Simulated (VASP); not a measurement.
Write the native input for VASP 6.6.1 that does the following.

| Property | Result |
| --- | --- |
| Task | single point |
| Functional | PBE |
| Potentials or basis | VASP PAW PBE potentials, release 64 (Ir) |
| Cutoff | 400 eV |
| k mesh | 21 × 21 × 7 |
| Occupations | methfessel-paxton, width 0.1 eV |
| Spin | no spin polarisation |
| Dipole correction | no |
| Further INCAR settings | ALGO = Normal; EDIFF = 1e-06; NBANDS = 30 |

The structure of Ir lies in POSCAR:

```
Ir
1.0
    2.7365937106      0.0000000000      0.0000000000
   -1.3682968553      2.3699596196      0.0000000000
    0.0000000000      0.0000000000     11.1720952523
Ir
5
Direct
    0.0000000000      0.0000000000      0.0000000000
    0.3333330000      0.6666670000      0.2000000724
    0.6666670000      0.3333330000      0.4000000543
    0.0000000000      0.0000000000      0.6000001266
    0.3333330000      0.6666670000      0.8000001085
```

These files were run (other wordings do the same):

INCAR

```
PREC = Accurate
ENCUT = 400
EDIFF = 1E-6
ISMEAR = 1
SIGMA = 0.1
LREAL = F
LASPH = T
NELM = 120
ALGO = Normal
ISIF = 2
LWAVE = F
LCHARG = T
GGA = PE
LELF = T
LVHAR = T
NBANDS = 30
GGA_COMPAT = F
```

KPOINTS

```
regular mesh
0
Gamma
  21 21 7
```

Potentials or basis: VASP PAW PBE potentials, release 64 (Ir).

Command:

```bash
$ cat potpaw_PBE.64/Ir/POTCAR > POTCAR
$ mpirun -np 1 vasp_std > vasp.out
```

Results of the run:

* Pressure: 1.2 GPa
* Largest force: 0.219 eV/Å
* Band gap on the k mesh: zero (an odd number of electrons rules out a gap without spin polarisation)

Caveat: spin-orbit coupling is left out, which moves the levels of the heavy elements.

Wall time 6.7 min on 1 thread of Oxide Virtual Turin-like Processor, with other jobs on the host, peak memory 0.38 GiB.
